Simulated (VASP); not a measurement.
# Hg2H3F (P-4m2) in VASP: relaxation of cell and atoms with PBE

Aim: the relaxation of cell and atoms of Hg2H3F with PBE.

Everything below comes from runs of VASP 6.6.1. Logs are shortened: lines on timing, memory, paths and dates and some standing lists are left out, and cuts for length are marked.

## 1. The cell of the first run

The structure is tetragonal, space group P-4m2 (No. 115). The conventional cell has a = 3.910 Å, b = 3.910 Å, c = 5.530 Å, α = 90.00°, β = 90.00°, γ = 90.00°. Within 3.2 Å of Hg (site symmetry 2mm) lie 6 H at 2.39 Å and 2 F at 2.39 Å. H (site symmetry -4m2) has 4 Hg at 2.39 Å and 6 H at 2.76 to 2.77 Å within 3.2 Å. Within 3.2 Å of H (site symmetry -4m2) lie 4 Hg at 2.39 Å and 4 H at 2.76 Å and 2 F at 2.77 Å. Within 3.2 Å of H (site symmetry -4m2) lie 4 Hg at 2.39 Å and 4 F at 2.76 Å and 2 H at 2.77 Å. Within 3.2 Å of F (site symmetry -4m2) lie 4 Hg at 2.39 Å and 6 H at 2.76 to 2.77 Å.

## 2. Relaxation of cell and atoms, PBE

The input, INCAR:

```
SYSTEM = Hg2H3F
PREC = Accurate
ENCUT = 600
EDIFF = 1E-7
ISMEAR = 0
SIGMA = 0.15
LREAL = .FALSE.
LASPH = .TRUE.
NELM = 120
ALGO = Normal
ISIF = 3
LWAVE = .FALSE.
LCHARG = .FALSE.
GGA = PE
IBRION = 2
NSW = 36
EDIFFG = -0.08
GGA_COMPAT = .FALSE.
NELMIN = 4
```

The input, KPOINTS:

```
regular mesh
0
G
  3 3 2
  0 0 0
```

The input, POSCAR:

```
Hg2H3F
1.0
    3.9100000000      0.0000000000      0.0000000000
    0.0000000000      3.9100000000      0.0000000000
    0.0000000000      0.0000000000      5.5300000000
Hg H F
2 3 1
Direct
    0.5000000000      0.0000000000      0.7500000000
    0.0000000000      0.5000000000      0.2500000000
    0.5000000000      0.5000000000      0.5000000000
    0.0000000000      0.0000000000      0.5000000000
    0.5000000000      0.5000000000      0.0000000000
    0.0000000000      0.0000000000      0.0000000000
```

Potentials or basis: VASP PAW PBE potentials, release 64 (Hg, H, F).

Command:

```console
cat potpaw_PBE.64/Hg/POTCAR potpaw_PBE.64/H/POTCAR potpaw_PBE.64/F/POTCAR > POTCAR
mpirun -np 1 vasp_std > vasp.out
```

OUTCAR:

```text
SYSTEM = Hg2H3F
   PREC = Accurate
   ENCUT = 600
   EDIFF = 1E-7
   ISMEAR = 0
   LREAL = .FALSE.
   LASPH = .TRUE.
   NELM = 120
   ISIF = 3
   GGA = PE
   IBRION = 2
   NSW = 36
   EDIFFG = -0.08
   NELMIN = 4

 ion  position               nearest neighbor table
   1  0.500  0.000  0.750-   6 2.39   6 2.39
   2  0.000  0.500  0.250-   6 2.39   6 2.39
   3  0.500  0.500  0.500-
   4  0.000  0.000  0.500-
   5  0.500  0.500  0.000-
   6  0.000  0.000  0.000-   1 2.39   2 2.39   2 2.39   1 2.39

  LATTYP: Found a simple tetragonal cell.
 ALAT       =     3.9100000000
 C/A-ratio  =     1.4143222506

  Lattice vectors:

 A1 = (   3.9100000000,   0.0000000000,   0.0000000000)
 A2 = (   0.0000000000,   3.9100000000,   0.0000000000)
 A3 = (   0.0000000000,   0.0000000000,   5.5300000000)

Analysis of symmetry for initial positions (statically):
=====================================================================
 Subroutine PRICEL returns:
 Original cell was already a primitive cell.

 Routine SETGRP: Setting up the symmetry group for a
 simple tetragonal supercell.

 Subroutine GETGRP returns: Found  8 space group operations
 (whereof  8 operations were pure point group operations)
 out of a pool of 16 trial point group operations.

The static configuration has the point symmetry D_2d.

Analysis of symmetry for dynamics (positions and initial velocities):
=====================================================================
 Subroutine PRICEL returns:
 Original cell was already a primitive cell.

 Routine SETGRP: Setting up the symmetry group for a
 simple tetragonal supercell.

 Subroutine GETGRP returns: Found  8 space group operations
 (whereof  8 operations were pure point group operations)
 out of a pool of 16 trial point group operations.

The dynamic configuration has the point symmetry D_2d.

 Subroutine INISYM returns: Found  8 space group operations
 (whereof  8 operations are pure point group operations),
 and found     1 'primitive' translations

----------------------------------------------------------------------------------------

                                     Primitive cell

  volume of cell :      84.5432

  direct lattice vectors                    reciprocal lattice vectors
     3.910000000  0.000000000  0.000000000     0.255754476  0.000000000  0.000000000
     0.000000000  3.910000000  0.000000000     0.000000000  0.255754476  0.000000000
[... 79 lines left out ...]
   NFREE  =      1    steps in history (QN), initial steepest desc. (CG)
   ISIF   =      3    stress and relaxation
   ISYM   =      2    0-nonsym 1-usesym 2-fastsym
   POTIM  = 0.5000    time-step for ionic-motion
   TEBEG  =    0.0;   TEEND  =   0.0 temperature during run
   PSTRESS=    0.0 pullay stress
   NELECT =      34.0000    total number of electrons
   NUPDOWN=      -1.0000    fix difference up-down
   EMIN   =  10.00;   EMAX   =-10.00  energy-range for DOS
   EFERMI =   0.00;   METHOD = LEGACY
   ISMEAR =     0;   SIGMA  =   0.15  broadening in eV -4-tet -1-fermi 0-gaus
   EFERMI_NEDOS =   21; number of points for ismear=-14 and -15
   IALGO  =     38    algorithm
   IMIX   =      4    mixing-type and parameters
     AMIX     =   0.40;   BMIX     =  1.00
     AMIX_MAG =   1.60;   BMIX_MAG =  1.00
  volume/ion in A,a.u.               =      14.09        95.09
  Fermi-wavevector in a.u.,A,eV,Ry     =   1.208393  2.283532 19.867418  1.460214
  Thomas-Fermi vector in A             =   2.344002
   LORBIT       =      0    0 simple, 1 ext, 2 COOP (PROOUT), +10 PAW based schemes
   GGA     = PE    functional components
   LHFCALC =     F    Hartree Fock is set to
   AEXX    =    0.0000 exact exchange contribution
   IVDW    =     0    specifies the selected vdW correction
   LEPSILON=     F    determine dielectric tensor
   LRPA    =     F    only Hartree local field effects (RPA)
 conjugate gradient relaxation of ions
 non-spin polarized calculation
 Gauss-broadening in eV      SIGMA  =   0.15
  energy-cutoff  :      600.00
  volume of cell :       84.54
 maximum number of plane-waves:      2838
 NGX is ok and might be reduce to    32

--------------------------------------- Ionic step        1  -------------------------------------------

 number of electron      33.9999994 magnetization

 Free energy of the ion-electron system (eV)
  ---------------------------------------------------
  ext. energy  EPLUGINS =         0.00000000
  ---------------------------------------------------
  free energy    TOTEN  =       -10.23751078 eV

  energy without entropy =      -10.20227006  energy(sigma->0) =      -10.21989042

------------------------ aborting loop because EDIFF is reached ----------------------------------------

  FORCE on cell =-STRESS in cart. coord.  units (eV):
  Direction    XX          YY          ZZ          XY          YZ          ZX
  --------------------------------------------------------------------------------------
  -------------------------------------------------------------------------------------
  Total       -1.8245724     -1.8245724     -1.8945148      0.0000000      0.0000000      0.0000000
  in kB      -34.5774566    -34.5774566    -35.9029345      0.0000000      0.0000000      0.0000000
  external PRESSURE =     -35.0192826 kB  Pullay stress =       0.0000000 kB
[... 147 lines left out ...]
--------------------------------------- Ionic step        5  -------------------------------------------

 number of electron      34.0000005 magnetization

 E-fermi :   1.2839     XC(G=0): -10.0864

 val. band max:        1.2731802915   @ k =   0.3333   0.3333   0.5000
 cond. band min:       1.5496415648   @ k =   0.3333   0.3333   0.0000
 fundamental gap:      0.2764612733
 Fermi energy:         1.2838700368

 k-point     1 :       0.0000    0.0000    0.0000
  band No.  band energies     occupation
      1     -21.7078      2.00000
      2      -7.3799      2.00000
      3      -6.1389      2.00000
      4      -6.0592      2.00000
      5      -5.7504      2.00000
      6      -5.7504      2.00000
[... 292 lines left out ...]
--------------------------------------- Ionic step        9  -------------------------------------------

 number of electron      34.0000000 magnetization

 Free energy of the ion-electron system (eV)
  ---------------------------------------------------
  ext. energy  EPLUGINS =         0.00000000
  ---------------------------------------------------
  free energy    TOTEN  =       -10.66827729 eV

  energy without entropy =      -10.64146641  energy(sigma->0) =      -10.65487185

 E-fermi :   0.7978     XC(G=0):  -9.9124

 val. band max:        0.7690338017   @ k =   0.3333   0.3333   0.5000
 cond. band min:       1.2740082775   @ k =   0.3333   0.3333   0.0000
 fundamental gap:      0.5049744758
 Fermi energy:         0.7977963953

 k-point     1 :       0.0000    0.0000    0.0000
  band No.  band energies     occupation
      1     -21.5167      2.00000
      2      -7.6098      2.00000
      3      -6.5372      2.00000
      4      -6.0457      2.00000
      5      -5.8601      2.00000
      6      -5.8601      2.00000
[... 166 lines left out ...]
  FREE ENERGIE OF THE ION-ELECTRON SYSTEM (eV)
  ---------------------------------------------------
  free  energy   TOTEN  =       -10.6682772888 eV

  energy  without entropy=      -10.6414664122  energy(sigma->0) =      -10.65487185

 reached required accuracy - stopping structural energy minimisation
```

CONTCAR:

```text
Hg2H3F
   1.00000000000000
     3.8307808849222185    0.0000000000000000    0.0000000000000000
     0.0000000000000000    3.8307808849222185   -0.0000000000000000
     0.0000000000000000   -0.0000000000000000    5.1655819217390198
  Hg              H               F
     2     3     1
Direct
     0.5000000000000000    0.0000000000000000    0.7057528810611513
     0.0000000000000000    0.5000000000000000    0.2942471189388488
     0.5000000000000000    0.5000000000000000    0.5000000000000000
     0.0000000000000000    0.0000000000000000    0.5000000000000000
     0.5000000000000000    0.5000000000000000    1.0000000000000000
     0.0000000000000000    0.0000000000000000    1.0000000000000000

  0.00000000E+00  0.00000000E+00  0.00000000E+00
  0.00000000E+00  0.00000000E+00  0.00000000E+00
  0.00000000E+00  0.00000000E+00  0.00000000E+00
  0.00000000E+00  0.00000000E+00  0.00000000E+00
  0.00000000E+00  0.00000000E+00  0.00000000E+00
  0.00000000E+00  0.00000000E+00  0.00000000E+00
```

Wall time 2.2 min (1 thread of Intel Xeon 8481C, shared host); peak memory 0.23 GiB.

Results:

```yaml
Free_energy: -10.6683 eV
Relaxed_volume: 12.63 Å³/atom
Relaxed_cell: a = 3.831 Å, b = 3.831 Å, c = 5.166 Å, α = 90.00°, β = 90.00°, γ = 90.00°
Space_group_after_relaxing_to_0.1_Å: P-4m2 (No. 115)
Energy_gained_by_relaxing: 71.8 meV/atom
Ionic_steps: 9
Pressure_after_relaxing: -0.6 GPa
Largest_force_after_relaxing: 0.029 eV/Å
Band_gap_on_the_k_mesh: zero (bands 17 and 18 overlap by 1.08 eV)
```

Forces on the atoms (eV/Å):
```
Hg   0.000  0.000 -0.029
Hg   0.000  0.000  0.029
H    0.000  0.000  0.000
H    0.000  0.000  0.000
H    0.000  0.000  0.000
F    0.000  0.000  0.000
```

The path:
```tsv
step	energy change (eV)	largest force (eV/Å)	pressure (GPa)	volume (Å³)
1	0.0000	1.0972	-3.50	84.54
2	-0.1769	0.9892	-2.19	80.83
3	-0.3428	0.3533	4.41	71.38
4	-0.3561	0.5724	2.28	73.61
5	-0.3568	0.5270	2.72	73.11
6	-0.4137	0.0248	0.64	74.66
7	-0.4158	0.0863	0.21	75.06
8	-0.4255	0.0321	-0.16	75.40
9	-0.4308	0.0287	-0.56	75.80
```

Final structure:
```xyz
6
Lattice="3.8308 0.0000 0.0000 0.0000 3.8308 0.0000 0.0000 0.0000 5.1656" Properties=species:S:1:pos:R:3 pbc="T T T"
Hg    1.9154    0.0000    3.6456
Hg    0.0000    1.9154    1.5200
H     1.9154    1.9154    2.5828
H     0.0000    0.0000    2.5828
H     1.9154    1.9154    5.1656
F     0.0000    0.0000    5.1656
```

Levels at points of the mesh, in eV from the Fermi level:
```csv
k point,band 15,band 16,band 17,band 18,band 19,band 20
"(0.00, 0.00, 0.00)",-3.27,-2.06,0.78,1.06,5.48,5.48
"(0.00, 0.00, 0.50)",-3.04,-3.04,1.05,3.26,5.08,5.61
```

Caveat: the k points lie up to 0.61 Å⁻¹ apart in the final cell, too coarse for converged energies and pressures of a metal; spin-orbit coupling is left out, which moves the levels of the heavy elements.

The gap in the log of VASP goes by the Fermi energy; the results here count the filled bands.